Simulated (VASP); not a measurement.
# MnAu (Pm-3m) in VASP: single point with LDA

Aim: the single point of MnAu with LDA.

All numbers are computed with VASP 6.6.1; they aren't measurements. Logs are shortened: lines on timing, memory, paths and dates and some standing lists are left out, and cuts for length are marked.

**1. The cell of the first run**

It takes space group Pm-3m (No. 221, cubic). Conventional cell: a = 3.208 Å, b = 3.208 Å, c = 3.208 Å, α = 90.00°, β = 90.00°, γ = 90.00°. Mn (site symmetry m-3m) has 8 Au at 2.78 Å and 6 Mn at 3.21 Å within 3.7 Å. Within 3.7 Å of Au (site symmetry m-3m) lie 8 Mn at 2.78 Å and 6 Au at 3.21 Å.

**2. Single point, LDA, collinear spin, ferromagnetic start**

INCAR reads:

```
PREC = Accurate
ENCUT = 500
EDIFF = 1E-6
ISMEAR = -1
SIGMA = 0.03
LREAL = F
LASPH = T
NELM = 200
ALGO = Normal
ISIF = 2
LWAVE = F
LCHARG = T
ISPIN = 2
MAGMOM = 4 0
LORBIT = 11
LMAXMIX = 4
GGA = CA
LELF = T
LVHAR = T
NBANDS = 23
GGA_COMPAT = F
```

KPOINTS reads:

```
regular mesh
0
Gamma
  8 8 8
```

POSCAR reads:

```
MnAu
1.0
    3.2077580700      0.0000000000      0.0000000000
    0.0000000000      3.2077580700      0.0000000000
    0.0000000000      0.0000000000      3.2077580700
Mn Au
1 1
Direct
    0.5000000000      0.5000000000      0.5000000000
    0.0000000000      0.0000000000      0.0000000000
```

Potentials or basis: VASP PAW LDA potentials, release 64 (Mn_pv, Au).

Command:

```
$ cat potpaw_LDA.64/Mn_pv/POTCAR potpaw_LDA.64/Au/POTCAR > POTCAR
$ mpirun -np 1 vasp_std > vasp.out
```

OUTCAR:

```text
PREC = Accurate
   ENCUT = 500
   EDIFF = 1E-6
   ISMEAR = -1
   LREAL = F
   LASPH = T
   NELM = 200
   ISIF = 2
   ISPIN = 2
   LORBIT = 11
   GGA = CA

 ion  position               nearest neighbor table
   1  0.500  0.500  0.500-   2 2.78   2 2.78   2 2.78   2 2.78   2 2.78   2 2.78   2 2.78   2 2.78

   2  0.000  0.000  0.000-   1 2.78   1 2.78   1 2.78   1 2.78   1 2.78   1 2.78   1 2.78   1 2.78

  LATTYP: Found a simple cubic cell.
 ALAT       =     3.2077580700

  Lattice vectors:

 A1 = (   3.2077580700,   0.0000000000,   0.0000000000)
 A2 = (   0.0000000000,   3.2077580700,   0.0000000000)
 A3 = (   0.0000000000,   0.0000000000,   3.2077580700)

Analysis of symmetry for initial positions (statically):
=====================================================================
 Subroutine PRICEL returns:
 Original cell was already a primitive cell.

 Routine SETGRP: Setting up the symmetry group for a
 simple cubic supercell.

 Subroutine GETGRP returns: Found 48 space group operations
 (whereof 48 operations were pure point group operations)
 out of a pool of 48 trial point group operations.

The static configuration has the point symmetry O_h .

Analysis of symmetry for dynamics (positions and initial velocities):
=====================================================================
 Subroutine PRICEL returns:
 Original cell was already a primitive cell.

 Routine SETGRP: Setting up the symmetry group for a
 simple cubic supercell.

 Subroutine GETGRP returns: Found 48 space group operations
 (whereof 48 operations were pure point group operations)
 out of a pool of 48 trial point group operations.

The dynamic configuration has the point symmetry O_h .

Analysis of structural, dynamic, and magnetic symmetry:
=====================================================================
 Subroutine PRICEL returns:
 Original cell was already a primitive cell.

 Routine SETGRP: Setting up the symmetry group for a
 simple cubic supercell.

 Subroutine GETGRP returns: Found 48 space group operations
 (whereof 48 operations were pure point group operations)
 out of a pool of 48 trial point group operations.

The overall configuration has the point symmetry O_h .

 Subroutine INISYM returns: Found 48 space group operations
 (whereof 48 operations are pure point group operations),
 and found     1 'primitive' translations

----------------------------------------------------------------------------------------

                                     Primitive cell

  volume of cell :      33.0069

  direct lattice vectors                    reciprocal lattice vectors
     3.207758070  0.000000000  0.000000000     0.311744208  0.000000000  0.000000000
     0.000000000  3.207758070  0.000000000     0.000000000  0.311744208  0.000000000
     0.000000000  0.000000000  3.207758070     0.000000000  0.000000000  0.311744208

  length of vectors
     3.207758070  3.207758070  3.207758070     0.311744208  0.311744208  0.311744208

  position of ions in fractional coordinates (direct lattice)
     0.500000000  0.500000000  0.500000000
     0.000000000  0.000000000  0.000000000

  ion indices of the primitive-cell ions
   primitive index   ion index
                 1           1
                 2           2

----------------------------------------------------------------------------------------

 KPOINTS: regular mesh

Automatic generation of k-mesh.
 Grid dimensions read from file:
 generate k-points for:    8    8    8

 Generating k-lattice:

  Cartesian coordinates                     Fractional coordinates (reciprocal lattice)
     0.038968026  0.000000000  0.000000000     0.125000000  0.000000000  0.000000000
     0.000000000  0.038968026  0.000000000     0.000000000  0.125000000  0.000000000
     0.000000000  0.000000000  0.038968026     0.000000000  0.000000000  0.125000000

  Length of vectors
     0.038968026  0.038968026  0.038968026

  Shift w.r.t. Gamma in fractional coordinates (k-lattice)
     0.000000000  0.000000000  0.000000000

 Subroutine IBZKPT returns following result:
 ===========================================

 Found     35 irreducible k-points:

 Following reciprocal coordinates:
            Coordinates               Weight
  0.000000  0.000000  0.000000      1.000000
  0.125000  0.000000  0.000000      6.000000
  0.250000  0.000000  0.000000      6.000000
  0.375000  0.000000  0.000000      6.000000
  0.500000  0.000000  0.000000      3.000000
  0.125000  0.125000  0.000000     12.000000
[... 16 lines left out ...]
  0.375000  0.375000  0.125000     24.000000
  0.500000  0.375000  0.125000     24.000000
 [... further k-points ...]
   k-points           NKPTS =     35   k-points in BZ     NKDIM =     35   number of bands    NBANDS=     23
   number of dos      NEDOS =    301   number of ions     NIONS =      2
   total plane-waves  NPLWV =  13824
   dimension x,y,z NGX =    24 NGY =   24 NGZ =   24
   dimension x,y,z NGXF=    48 NGYF=   48 NGZF=   48
   ions per type =               1   1
   NGX,Y,Z   is equivalent  to a cutoff of  12.44, 12.44, 12.44 a.u.
   NGXF,Y,Z  is equivalent  to a cutoff of  24.88, 24.88, 24.88 a.u.
 SYSTEM =  unknown system
   PREC   = accura    normal or accurate (medium, high low for compatibility)
   ISTART =      0    job   : 0-new  1-cont  2-samecut
   ICHARG =      2    charge: 1-file 2-atom 10-const
   ISPIN  =      2    spin polarized calculation?
   LNONCOLLINEAR =      F non collinear calculations
   LSORBIT =      F    spin-orbit coupling
   LASPH  =      T    aspherical Exc in radial PAW
   ENCUT  =  500.0 eV  36.75 Ry    6.06 a.u.   5.85  5.85  5.85*2*pi/ulx,y,z
   NELM   =    200;   NELMIN=  2; NELMDL= -5     # of ELM steps
   EDIFF  = 0.1E-05   stopping-criterion for ELM
   LREAL  =      F    real-space projection
   EDIFFG = 0.1E-04   stopping-criterion for IOM
   NSW    =      0    number of steps for IOM
   IBRION =     -1    ionic relax: 0-MD 1-quasi-New 2-CG
   NFREE  =      0    steps in history (QN), initial steepest desc. (CG)
   ISIF   =      2    stress and relaxation
   ISYM   =      2    0-nonsym 1-usesym 2-fastsym
   POTIM  = 0.5000    time-step for ionic-motion
   TEBEG  =    0.0;   TEEND  =   0.0 temperature during run
   PSTRESS=    0.0 pullay stress
   NELECT =      24.0000    total number of electrons
   NUPDOWN=      -1.0000    fix difference up-down
   EMIN   =  10.00;   EMAX   =-10.00  energy-range for DOS
   EFERMI =   0.00;   METHOD = LEGACY
   ISMEAR =    -1;   SIGMA  =   0.03  broadening in eV -4-tet -1-fermi 0-gaus
   EFERMI_NEDOS =   21; number of points for ismear=-14 and -15
   IALGO  =     38    algorithm
   IMIX   =      4    mixing-type and parameters
     AMIX     =   0.40;   BMIX     =  1.00
     AMIX_MAG =   1.60;   BMIX_MAG =  1.00
  volume/ion in A,a.u.               =      16.50       111.37
  Fermi-wavevector in a.u.,A,eV,Ry     =   1.472121  2.781906 29.485751  2.167142
  Thomas-Fermi vector in A             =   2.587174
   LORBIT       =     11    0 simple, 1 ext, 2 COOP (PROOUT), +10 PAW based schemes
   GGA     = CA    functional components
   LHFCALC =     F    Hartree Fock is set to
   AEXX    =    0.0000 exact exchange contribution
   IVDW    =     0    specifies the selected vdW correction
   LEPSILON=     F    determine dielectric tensor
   LRPA    =     F    only Hartree local field effects (RPA)
 spin polarized calculation
  energy-cutoff  :      500.00
  volume of cell :       33.01
 maximum number of plane-waves:       860
 NGX is ok and might be reduce to    24

 number of electron      24.0000037 magnetization       3.8987371

 Free energy of the ion-electron system (eV)
  ---------------------------------------------------
  ext. energy  EPLUGINS =         0.00000000
  ---------------------------------------------------
  free energy    TOTEN  =       -13.82250906 eV

  energy without entropy =      -13.81812496  energy(sigma->0) =      -13.82031701

 E-fermi :   8.2201     XC(G=0): -12.5162

 val. band max:        8.2161865526   @ k =   0.5000   0.3750   0.1250
 cond. band min:       8.2523994097   @ k =   0.3750   0.1250   0.0000
 fundamental gap:      0.0362128571
 Fermi energy:         8.2200791688

 spin component 1

 k-point     1 :       0.0000    0.0000    0.0000
  band No.  band energies     occupation
      1     -41.2460      1.00000
      2     -41.2460      1.00000
      3     -41.2460      1.00000
      4      -0.9918      1.00000
      5       1.9947      1.00000
      6       1.9947      1.00000
[... 15 lines left out ...]
     22      25.8133      0.00000
     23      25.8133      0.00000

 k-point     2 :       0.1250    0.0000    0.0000
  band No.  band energies     occupation
      1     -41.2497      1.00000
      2     -41.2457      1.00000
      3     -41.2457      1.00000
      4      -0.7224      1.00000
      5       2.0862      1.00000
      6       2.1413      1.00000
[... 564 lines left out ...]
 k-point    24 :       0.5000    0.3750    0.1250
  band No.  band energies     occupation
      1     -41.2687      1.00000
      2     -41.2647      1.00000
      3     -41.2463      1.00000
      4       1.8144      1.00000
      5       2.2161      1.00000
      6       2.9822      1.00000
[... 15 lines left out ...]
     22      28.0072      0.00000
     23      28.4569      0.00000

 [... further k-points ...]

 spin component 2

 k-point     1 :       0.0000    0.0000    0.0000
  band No.  band energies     occupation
      1     -37.6162      1.00000
      2     -37.6162      1.00000
      3     -37.6162      1.00000
      4      -0.6360      1.00000
      5       2.2918      1.00000
      6       2.2918      1.00000
[... 15 lines left out ...]
     22      26.0328      0.00000
     23      26.0328      0.00000

 k-point     2 :       0.1250    0.0000    0.0000
  band No.  band energies     occupation
      1     -37.6208      1.00000
      2     -37.6159      1.00000
      3     -37.6159      1.00000
      4      -0.3675      1.00000
      5       2.3614      1.00000
      6       2.4395      1.00000
[... 564 lines left out ...]
 k-point    24 :       0.5000    0.3750    0.1250
  band No.  band energies     occupation
      1     -37.6440      1.00000
      2     -37.6391      1.00000
      3     -37.6164      1.00000
      4       2.1458      1.00000
      5       2.6017      1.00000
      6       3.3218      1.00000
[... 15 lines left out ...]
     22      28.7906      0.00000
     23      28.9477      0.00000

 [... further k-points ...]
[... 5 lines left out ...]
  --------------------------------------------------------------------------------------
  -------------------------------------------------------------------------------------
  Total       -2.5505485     -2.5505485     -2.5505485     -0.0000000     -0.0000000      0.0000000
  in kB     -123.8053314   -123.8053314   -123.8053314     -0.0000000     -0.0000000      0.0000000
  external PRESSURE =    -123.8053314 kB  Pullay stress =       0.0000000 kB

 VOLUME and BASIS-vectors are now :
 -----------------------------------------------------------------------------
  energy-cutoff  :      500.00
  volume of cell :       33.01
      direct lattice vectors                 reciprocal lattice vectors
     3.207758070  0.000000000  0.000000000     0.311744208  0.000000000  0.000000000
     0.000000000  3.207758070  0.000000000     0.000000000  0.311744208  0.000000000
     0.000000000  0.000000000  3.207758070     0.000000000  0.000000000  0.311744208

 POSITION                                       TOTAL-FORCE (eV/Angst)
 -----------------------------------------------------------------------------------
      1.60388      1.60388      1.60388         0.000000      0.000000      0.000000
      0.00000      0.00000      0.00000         0.000000      0.000000      0.000000
 -----------------------------------------------------------------------------------
    total drift:                                0.000000      0.000000     -0.000000

  FREE ENERGIE OF THE ION-ELECTRON SYSTEM (eV)
  ---------------------------------------------------
  free  energy   TOTEN  =       -13.8225090563 eV

  energy  without entropy=      -13.8181249627  energy(sigma->0) =      -13.82031701

 total charge

# of ion       s       p       d       tot
------------------------------------------
    1        0.273   6.201   4.966  11.440
    2        0.662   0.404   8.649   9.714
--------------------------------------------------
tot          0.935   6.605  13.615  21.154

 magnetization (x)

# of ion       s       p       d       tot
------------------------------------------
    1        0.013   0.010   3.669   3.692
    2       -0.050  -0.027   0.131   0.054
--------------------------------------------------
tot         -0.036  -0.017   3.800   3.747
```

Run time: 17 s. Hardware: 1 thread of Intel Xeon 8481C, shared host; peak memory 0.16 GiB.

Results:

| Property | Result |
| --- | --- |
| Free energy | -13.8225 eV |
| Pressure | -12.4 GPa |
| Net moment | 3.90 μB per cell |
| Site moments | Mn +3.69; Au +0.05 μB |
| Valence electrons inside the program's atomic spheres | Mn 11.44; Au 9.71 |

Levels at points of the mesh, in eV from the Fermi level:
Spin up:
```
           k point  band 11  band 12  band 13  band 14  band 15  band 16  band 17  band 18
(0.00, 0.00, 0.00)    -2.14    -1.28    -1.28    -1.28     6.20     6.20     6.20    11.56
(0.50, 0.00, 0.00)    -2.44    -2.44    -2.18    -1.92    -1.02    12.09    12.09    12.37
(0.50, 0.50, 0.00)    -1.61    -1.06    -1.06    -0.85    -0.85     2.54     5.18    12.85
(0.50, 0.50, 0.50)    -2.99    -1.58    -1.58     3.13     5.55     5.55     5.55     5.58
```
Spin down:
```csv
k point,band 6,band 7,band 8,band 9,band 10,band 11,band 12,band 13,band 14,band 15
"(0.00, 0.00, 0.00)",-5.93,-3.97,-3.97,-3.97,0.57,0.57,1.63,1.63,1.63,6.69
"(0.50, 0.00, 0.00)",-4.49,-4.49,-3.96,-3.69,-2.08,-0.26,0.39,0.39,1.20,2.08
"(0.50, 0.50, 0.00)",-4.77,-4.77,-2.98,-1.53,-0.46,-0.46,0.89,1.69,1.69,1.82
"(0.50, 0.50, 0.50)",-5.63,-2.94,-2.94,-1.32,-1.32,-1.32,1.86,1.86,3.17,6.84
```

Caveat: the cell stands under tension; spin-orbit coupling is left out, which moves the levels of the heavy elements.
